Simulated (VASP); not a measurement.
# Cs8MgSn8I24 (a cell with a defect) in VASP: single point with PBEsol

Aim: the single point of Cs8MgSn8I24 (a cell with a defect) with PBEsol.

All numbers are computed with VASP 6.6.1; they aren't measurements. Logs are shortened: lines on timing, memory, paths and dates and some standing lists are left out, and cuts for length are marked.

## Step 1: The cell of the first run

The cell holds a defect, 41 atoms: a = 12.314 Å, b = 12.314 Å, c = 12.314 Å, α = 90.00°, β = 90.00°, γ = 90.00°.

## Step 2: Single point, PBEsol

The input, INCAR:

```
PREC = Accurate ; ENCUT = 400
EDIFF = 1E-6 ; ISMEAR = -1
SIGMA = 0.05 ; LREAL = Auto
LASPH = True ; NELM = 120
ALGO = Normal ; ISIF = 2
LWAVE = False ; LCHARG = False
GGA = PS ; NBANDS = 203
NELECT = 352.0 ; ISYM = -1
GGA_COMPAT = False
```

The input, KPOINTS:

```
explicit points
1
Reciprocal
  0.25000000   0.25000000   0.25000000 1
```

The input, POSCAR:

```
Cs8MgSn8I24
1.0
   12.3144620000      0.0000000000      0.0000000000
    0.0000000000     12.3144620000      0.0000000000
    0.0000000000      0.0000000000     12.3144620000
Cs Sn I Mg
8 8 24 1
Direct
    0.9976460000      0.0156360000      0.0015690000
    0.9999980000      0.0256870000      0.5002170000
    0.0000700000      0.4826770000      0.9982060000
    0.0008190000      0.4741930000      0.4984130000
    0.5000920000      0.0250510000      0.9998770000
    0.5008180000      0.0644990000      0.5012000000
    0.4983520000      0.4735140000      0.9988590000
    0.5000050000      0.4343690000      0.4990720000
    0.2478420000      0.2481040000      0.2476740000
    0.2483650000      0.2493490000      0.7514190000
    0.2425220000      0.7481260000      0.2423180000
    0.2459150000      0.7495310000      0.7538230000
    0.7515500000      0.2495550000      0.2484680000
    0.7522180000      0.2507110000      0.7522140000
    0.7539070000      0.7493890000      0.2458680000
    0.7572310000      0.7507170000      0.7572020000
    0.2485860000      0.2485740000      0.9996880000
    0.2471220000      0.2493580000      0.4997280000
    0.2647150000      0.7496080000      0.9988740000
    0.2729690000      0.7482680000      0.4986110000
    0.7514240000      0.2498840000      0.0002510000
    0.7534010000      0.2498950000      0.5002060000
    0.7355220000      0.7500640000      0.0009160000
    0.7263590000      0.7496450000      0.5005170000
    0.9998170000      0.2490760000      0.2494100000
    0.0002330000      0.2497230000      0.7504080000
    0.9990610000      0.7496130000      0.2637140000
    0.0006830000      0.7490020000      0.7354810000
    0.4998950000      0.2489080000      0.2463200000
    0.5001810000      0.2499280000      0.7535070000
    0.4989740000      0.7494130000      0.2733520000
    0.5005180000      0.7496520000      0.7266540000
    0.2511250000      0.9981360000      0.2512800000
    0.2525350000      0.9990100000      0.7469660000
    0.2507710000      0.4989980000      0.2503490000
    0.2521240000      0.4995860000      0.7480520000
    0.7480440000      0.9991710000      0.2523920000
    0.7489700000      0.9998690000      0.7491810000
    0.7475380000      0.4997630000      0.2526090000
    0.7486020000      0.5006710000      0.7492690000
    0.4995970000      0.7493120000      0.4998840000
```

Potentials or basis: VASP PAW PBE potentials, release 64 (Cs_sv, Sn_d, I, Mg).

Run with:

```sh
cat potpaw_PBE.64/Cs_sv/POTCAR potpaw_PBE.64/Sn_d/POTCAR potpaw_PBE.64/I/POTCAR potpaw_PBE.64/Mg/POTCAR > POTCAR
mpirun -np 1 vasp_std > vasp.out
```

OUTCAR:

```text
PREC = Accurate
   ENCUT = 400
   EDIFF = 1E-6
   ISMEAR = -1
   LREAL = Auto
   LASPH = True
   NELM = 120
   ISIF = 2
   GGA = PS
   NELECT = 352.0
   ISYM = -1

 ion  position               nearest neighbor table
   1  0.998  0.016  0.002-
   2  1.000  0.026  0.500-
   3  0.000  0.483  0.998-
   4  0.001  0.474  0.498-
   5  0.500  0.025  1.000-
   6  0.501  0.064  0.501-
   7  0.498  0.474  0.999-
   8  0.500  0.434  0.499-
   9  0.248  0.248  0.248-  17 3.05  25 3.05  33 3.08  35 3.09  29 3.10  18 3.10
  10  0.248  0.249  0.751-  26 3.06  17 3.06  36 3.08  34 3.08  18 3.10  30 3.10
  11  0.243  0.748  0.242-  27 3.01  19 3.01  35 3.07  33 3.08  20 3.18  31 3.18
  12  0.246  0.750  0.754-  19 3.03  28 3.03  34 3.07  36 3.08  32 3.15  20 3.16
  13  0.752  0.250  0.248-  21 3.06  25 3.06  39 3.08  37 3.08  29 3.10  22 3.10
  14  0.752  0.251  0.752-  26 3.05  21 3.05  40 3.08  38 3.09  22 3.10  30 3.10
  15  0.754  0.749  0.246-  23 3.02  27 3.03  39 3.08  37 3.08  24 3.15  31 3.16
  16  0.757  0.751  0.757-  28 3.01  23 3.01  38 3.07  40 3.08  32 3.18  24 3.18
  17  0.249  0.249  1.000-   9 3.05  10 3.06
  18  0.247  0.249  0.500-  10 3.10   9 3.10
  19  0.265  0.750  0.999-  11 3.01  12 3.03
  20  0.273  0.748  0.499-  41 2.79  12 3.16  11 3.18
  21  0.751  0.250  0.000-  14 3.05  13 3.06
  22  0.753  0.250  0.500-  13 3.10  14 3.10
  23  0.736  0.750  0.001-  16 3.01  15 3.02
  24  0.726  0.750  0.501-  41 2.79  15 3.15  16 3.18
  25  1.000  0.249  0.249-   9 3.05  13 3.06
  26  0.000  0.250  0.750-  14 3.05  10 3.06
  27  0.999  0.750  0.264-  11 3.01  15 3.03
  28  0.001  0.749  0.735-  16 3.01  12 3.03
  29  0.500  0.249  0.246-  13 3.10   9 3.10
  30  0.500  0.250  0.754-  10 3.10  14 3.10
  31  0.499  0.749  0.273-  41 2.79  15 3.16  11 3.18
  32  0.501  0.750  0.727-  41 2.79  12 3.15  16 3.18
  33  0.251  0.998  0.251-   9 3.08  11 3.08
  34  0.253  0.999  0.747-  12 3.07  10 3.08
  35  0.251  0.499  0.250-  11 3.07   9 3.09
  36  0.252  0.500  0.748-  12 3.08  10 3.08
  37  0.748  0.999  0.252-  15 3.08  13 3.08
  38  0.749  1.000  0.749-  16 3.07  14 3.09
  39  0.748  0.500  0.253-  15 3.08  13 3.08
  40  0.749  0.501  0.749-  14 3.08  16 3.08
  41  0.500  0.749  0.500-  31 2.79  20 2.79  24 2.79  32 2.79

IMPORTANT INFORMATION: All symmetrisations will be switched off!
NOSYMM: (Re-)initialisation of all symmetry stuff for point group C_1.

----------------------------------------------------------------------------------------

                                     Primitive cell

  volume of cell :    1867.4386

  direct lattice vectors                    reciprocal lattice vectors
    12.314462000  0.000000000  0.000000000     0.081205334  0.000000000  0.000000000
     0.000000000 12.314462000  0.000000000     0.000000000  0.081205334  0.000000000
     0.000000000  0.000000000 12.314462000     0.000000000  0.000000000  0.081205334

  length of vectors
    12.314462000 12.314462000 12.314462000     0.081205334  0.081205334  0.081205334

  position of ions in fractional coordinates (direct lattice)
     0.997646000  0.015636000  0.001569000
     0.999998000  0.025687000  0.500217000
     0.000070000  0.482677000  0.998206000
     0.000819000  0.474193000  0.498413000
     0.500092000  0.025051000  0.999877000
     0.500818000  0.064499000  0.501200000
[... 33 lines left out ...]
     0.748602000  0.500671000  0.749269000
     0.499597000  0.749312000  0.499884000

  ion indices of the primitive-cell ions
   primitive index   ion index
                 1           1
                 2           2
                 3           3
                 4           4
                 5           5
                 6           6
[... 33 lines left out ...]
                40          40
                41          41

----------------------------------------------------------------------------------------

 KPOINTS: explicit points

Read explicit list of k-points.

 Found      1 k-points:

 Following reciprocal coordinates:
            Coordinates               Weight
  0.250000  0.250000  0.250000      1.000000
   k-points           NKPTS =      1   k-points in BZ     NKDIM =      1   number of bands    NBANDS=    203
   number of dos      NEDOS =    301   number of ions     NIONS =     41
   total plane-waves  NPLWV = 512000
   dimension x,y,z NGX =    80 NGY =   80 NGZ =   80
   dimension x,y,z NGXF=   160 NGYF=  160 NGZF=  160
   ions per type =               8   8  24   1
   NGX,Y,Z   is equivalent  to a cutoff of  10.80, 10.80, 10.80 a.u.
   NGXF,Y,Z  is equivalent  to a cutoff of  21.60, 21.60, 21.60 a.u.
 SYSTEM =  unknown system
   PREC   = accura    normal or accurate (medium, high low for compatibility)
   ISTART =      0    job   : 0-new  1-cont  2-samecut
   ICHARG =      2    charge: 1-file 2-atom 10-const
   ISPIN  =      1    spin polarized calculation?
   LNONCOLLINEAR =      F non collinear calculations
   LSORBIT =      F    spin-orbit coupling
   LASPH  =      T    aspherical Exc in radial PAW
   ENCUT  =  400.0 eV  29.40 Ry    5.42 a.u.  20.08 20.08 20.08*2*pi/ulx,y,z
   NELM   =    120;   NELMIN=  2; NELMDL= -5     # of ELM steps
   EDIFF  = 0.1E-05   stopping-criterion for ELM
   LREAL  =      T    real-space projection
   EDIFFG = 0.1E-04   stopping-criterion for IOM
   NSW    =      0    number of steps for IOM
   IBRION =     -1    ionic relax: 0-MD 1-quasi-New 2-CG
   NFREE  =      0    steps in history (QN), initial steepest desc. (CG)
   ISIF   =      2    stress and relaxation
   ISYM   =     -1    0-nonsym 1-usesym 2-fastsym
   POTIM  = 0.5000    time-step for ionic-motion
   TEBEG  =    0.0;   TEEND  =   0.0 temperature during run
   PSTRESS=    0.0 pullay stress
   NELECT =     352.0000    total number of electrons
   NUPDOWN=      -1.0000    fix difference up-down
   EMIN   =  10.00;   EMAX   =-10.00  energy-range for DOS
   EFERMI =   0.00;   METHOD = LEGACY
   ISMEAR =    -1;   SIGMA  =   0.05  broadening in eV -4-tet -1-fermi 0-gaus
   EFERMI_NEDOS =   21; number of points for ismear=-14 and -15
   IALGO  =     38    algorithm
   IMIX   =      4    mixing-type and parameters
     AMIX     =   0.40;   BMIX     =  1.00
     AMIX_MAG =   1.60;   BMIX_MAG =  1.00
  volume/ion in A,a.u.               =      45.55       307.37
  Fermi-wavevector in a.u.,A,eV,Ry     =   0.938657  1.773805 11.987781  0.881077
  Thomas-Fermi vector in A             =   2.065891
   LORBIT       =      0    0 simple, 1 ext, 2 COOP (PROOUT), +10 PAW based schemes
   GGA     = PS    functional components
   LHFCALC =     F    Hartree Fock is set to
   AEXX    =    0.0000 exact exchange contribution
   IVDW    =     0    specifies the selected vdW correction
   LEPSILON=     F    determine dielectric tensor
   LRPA    =     F    only Hartree local field effects (RPA)
 non-spin polarized calculation
  energy-cutoff  :      400.00
  volume of cell :     1867.44
 maximum number of plane-waves:     33935
 NGX is ok and might be reduce to    80

 number of electron     352.0000017 magnetization

 Free energy of the ion-electron system (eV)
  ---------------------------------------------------
  ext. energy  EPLUGINS =         0.00000000
  ---------------------------------------------------
  free energy    TOTEN  =      -128.90616255 eV

  energy without entropy =     -128.90616255  energy(sigma->0) =     -128.90616255

 E-fermi :   2.9443     XC(G=0):  -7.7891

 val. band max:        1.9239091984   @ k =   0.2500   0.2500   0.2500
 cond. band min:       3.9815223453   @ k =   0.2500   0.2500   0.2500
 fundamental gap:      2.0576131468
 Fermi energy:         2.9442701792

 k-point     1 :       0.2500    0.2500    0.2500
  band No.  band energies     occupation
      1     -19.2293      2.00000
      2     -19.2170      2.00000
      3     -19.0197      2.00000
      4     -19.0184      2.00000
      5     -19.0170      2.00000
      6     -19.0158      2.00000
[... 180 lines left out ...]
    187       4.6751      0.00000
    188       4.7152      0.00000
 [bands above 188 left out]

------------------------ aborting loop because EDIFF is reached ----------------------------------------

  FORCE on cell =-STRESS in cart. coord.  units (eV):
  Direction    XX          YY          ZZ          XY          YZ          ZX
  --------------------------------------------------------------------------------------
  -------------------------------------------------------------------------------------
  Total      -16.2597014    -14.0329759    -16.2668174     -0.5854587     -0.5245328     -0.6545767
  in kB      -13.9500839    -12.0396547    -13.9561891     -0.5022969     -0.4500252     -0.5615970
  external PRESSURE =     -13.3153092 kB  Pullay stress =       0.0000000 kB

 VOLUME and BASIS-vectors are now :
 -----------------------------------------------------------------------------
  energy-cutoff  :      400.00
  volume of cell :     1867.44
      direct lattice vectors                 reciprocal lattice vectors
    12.314462000  0.000000000  0.000000000     0.081205334  0.000000000  0.000000000
     0.000000000 12.314462000  0.000000000     0.000000000  0.081205334  0.000000000
     0.000000000  0.000000000 12.314462000     0.000000000  0.000000000  0.081205334

 POSITION                                       TOTAL-FORCE (eV/Angst)
 -----------------------------------------------------------------------------------
     12.28547      0.19255      0.01932         0.002819      0.010737     -0.000095
     12.31444      0.31632      6.15990         0.001933     -0.006640      0.001029
      0.00086      5.94391     12.29237        -0.000770     -0.009018      0.000701
      0.01009      5.83943      6.13769        -0.001202      0.002415     -0.001876
      6.15836      0.30849     12.31295         0.000973     -0.003888      0.001054
      6.16730      0.79427      6.17201         0.002726     -0.022552     -0.000073
[... 33 lines left out ...]
      9.21863      6.16549      9.22684        -0.002731      0.001166     -0.001855
      6.15227      9.22737      6.15580         0.004157      0.001189      0.003900
 -----------------------------------------------------------------------------------
    total drift:                                0.003487     -0.021739     -0.002592

  FREE ENERGIE OF THE ION-ELECTRON SYSTEM (eV)
  ---------------------------------------------------
  free  energy   TOTEN  =      -128.9061625542 eV

  energy  without entropy=     -128.9061625481  energy(sigma->0) =     -128.90616255
```

Run time: 21 min. Hardware: 1 thread of Intel Xeon 8259CL, shared host; peak memory 1.1 GiB.

Results:

| Property | Result |
| --- | --- |
| Free energy | -128.9062 eV |
| Largest force | 0.025 eV/Å |

Forces on the atoms (eV/Å):
```
Cs   0.003  0.011  0.000
Cs   0.002 -0.007  0.001
Cs  -0.001 -0.009  0.001
Cs  -0.001  0.002 -0.002
Cs   0.001 -0.004  0.001
Cs   0.003 -0.023  0.000
Cs  -0.001  0.004  0.002
Cs  -0.003  0.025 -0.004
Sn   0.005  0.000  0.005
Sn   0.003 -0.001 -0.001
Sn   0.002  0.002 -0.002
Sn  -0.006 -0.001 -0.003
Sn  -0.002 -0.001  0.002
Sn  -0.004  0.002 -0.005
Sn  -0.002  0.001  0.000
Sn   0.001  0.000  0.003
I    0.001 -0.004 -0.001
I   -0.018  0.001 -0.003
I    0.009  0.001 -0.006
I    0.001 -0.002  0.019
I    0.000  0.000  0.001
I    0.016  0.002  0.002
I   -0.007  0.001 -0.012
I   -0.002  0.002  0.018
I   -0.002 -0.004 -0.001
I    0.003 -0.002  0.001
I   -0.005 -0.001  0.007
I   -0.001  0.001 -0.007
I   -0.003  0.000 -0.013
I    0.000  0.002  0.016
I    0.002 -0.002 -0.007
I    0.006  0.002 -0.009
I   -0.001 -0.002  0.000
I    0.001  0.001 -0.005
I    0.002 -0.006 -0.001
I    0.004  0.002 -0.001
I   -0.002  0.003  0.004
I   -0.004  0.001 -0.004
I    0.000  0.000  0.003
I   -0.003  0.001 -0.002
Mg   0.004  0.001  0.004
```

Caveat: the cell carries a net charge on a neutralising background, which shifts energy and pressure; the cell is charged against a uniform background, so pressure and absolute levels hang on convention; the PAW data sets were made with another functional, which shifts forces and pressure a little; spin-orbit coupling is left out, which moves the levels of the heavy elements.
